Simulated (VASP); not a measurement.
## GaS5: single point with PBE

The system is GaS5.

```
Ga S
1.0
     4.58292    0.00000    0.00000
     0.00000    4.58292    0.00000
     0.00000    0.00000    8.58501
Ga S
1 5
Direct
  0.00000 0.00000 0.50000
  0.00000 0.50000 0.50000
  0.50000 0.00000 0.50000
  0.00000 0.50000 0.00000
  0.50000 0.00000 0.00000
  0.50000 0.50000 0.00000
```

The cell was generated, and may not be a known phase.

```yaml
Program: VASP 6.6.1
Task: single point
Functional: PBE
Potentials_or_basis: VASP PAW PBE potentials, release 64 (Ga_d, S)
Cutoff: 500 eV
k_mesh: 4 × 4 × 2
Occupations: gaussian, width 0.2 eV
Spin: no spin polarisation
Dipole_correction: no
Further_INCAR_settings: ALGO = Normal; EDIFF = 1e-06; NBANDS = 30
```

```json
{"Pressure": "-0.3 GPa", "Band gap on the k mesh": "zero (an odd number of electrons rules out a gap without spin polarisation)"}
```

Stress tensor (GPa, compression positive):
```
-0.45  0.00  0.00
 0.00 -0.45  0.00
 0.00  0.00  0.07
```

Levels at points of the mesh, in eV from the Fermi level:
| k point | band 18 | band 19 | band 20 | band 21 | band 22 | band 23 | band 24 | band 25 | band 26 | band 27 |
| --- | --- | --- | --- | --- | --- | --- | --- | --- | --- | --- |
| (0.00, 0.00, 0.00) | -0.62 | -0.35 | -0.35 | -0.17 | -0.17 | -0.07 | 1.15 | 4.48 | 5.56 | 6.09 |
| (0.50, 0.00, 0.00) | -1.40 | -1.25 | -1.12 | -1.07 | -0.09 | 0.22 | 0.62 | 3.60 | 3.93 | 5.89 |
| (0.50, 0.50, 0.00) | -0.77 | -0.77 | -0.44 | -0.44 | -0.15 | 1.07 | 1.07 | 1.22 | 1.85 | 5.35 |
| (0.00, 0.00, 0.50) | -0.39 | -0.35 | -0.35 | -0.32 | -0.17 | -0.17 | 1.12 | 5.20 | 6.00 | 6.09 |
| (0.50, 0.00, 0.50) | -1.39 | -1.38 | -1.25 | -1.19 | -0.09 | 0.22 | 0.59 | 3.60 | 3.96 | 6.01 |
| (0.50, 0.50, 0.50) | -1.08 | -1.08 | -0.43 | -0.43 | -0.15 | 1.07 | 1.07 | 1.22 | 1.93 | 5.35 |

Run time: 58 s on 1 thread of Intel Xeon 8481C, with other jobs on the host, peak memory 0.28 GiB.

Caveat: the k points lie up to 0.37 Å⁻¹ apart, too coarse for converged energies and pressures of a metal; this functional lacks dispersion, which binds layers or chains, so the pressure and a relaxed spacing across them are unreliable; an odd number of electrons without spin polarisation forces a metal; a magnetic or distorted state may lie lower.
